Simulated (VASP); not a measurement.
MgSe: single point with PBEsol

The system is MgSe.

```
Mg Se
1.0
     4.01337    0.00000    0.00000
     0.00000    5.67576    0.00000
     0.00000    0.00000    4.35179
Mg Se
2 2
Direct
  0.00000 0.00000 0.00000
  0.50000 0.50000 0.49999
  0.50000 0.25000 0.00000
  0.00000 0.75000 0.49999
```

- Program: VASP 6.6.1
- Task: single point
- Functional: PBEsol
- Potentials or basis: VASP PAW PBE potentials, release 64 (Mg, Se)
- Cutoff: 600 eV
- k mesh: 6 × 4 × 6
- Occupations: gaussian, width 0.02 eV
- Spin: no spin polarisation
- Dipole correction: no
- Further INCAR settings: ALGO = Normal; EDIFF = 1e-06; NBANDS = 16

```
Pressure               : 3.3 GPa
Largest force          : 0.612 eV/Å
Band gap on the k mesh : 2.60 eV
```

Forces on the atoms (eV/Å):
```
Mg   0.000 -0.612  0.000
Mg   0.000 -0.612  0.000
Se   0.000  0.612  0.000
Se   0.000  0.612  0.000
```

Stress tensor (GPa, compression positive):
```
 7.30  0.00  0.00
 0.00  3.52  0.00
 0.00  0.00 -1.06
```

Levels at points of the mesh, in eV from the valence-band top:
```
           k point  band 5  band 6  band 7  band 8  band 9  band 10  band 11  band 12
(0.00, 0.00, 0.00)   -1.14   -0.24   -0.06    0.00    2.60     2.99     4.70     6.60
(0.50, 0.00, 0.00)   -1.56   -1.56   -0.74   -0.74    5.17     5.17     6.13     6.13
(0.00, 0.50, 0.00)   -1.07   -1.07   -0.63   -0.63    4.52     4.52     5.63     5.63
(0.50, 0.50, 0.00)   -0.70   -0.70   -0.49   -0.49    4.01     4.01     6.22     6.22
(0.00, 0.00, 0.50)   -1.70   -1.70   -0.47   -0.47    5.58     5.58     6.43     6.43
(0.50, 0.00, 0.50)   -1.24   -1.24   -1.20   -1.20    3.16     3.16     4.89     4.89
(0.00, 0.50, 0.50)   -0.44   -0.44   -0.30   -0.30    4.39     4.39     6.92     6.92
(0.50, 0.50, 0.50)   -2.12   -2.12   -1.64   -1.64    5.20     5.20     7.45     7.45
```

Wall time 35 s on 1 thread of Intel(R) Xeon(R) 6975P-C (Granite Rapids), on a shared host, peak memory 0.27 GiB.

Caveat: the cell stands under pressure; the PAW data sets were made with another functional, which shifts forces and pressure a little.
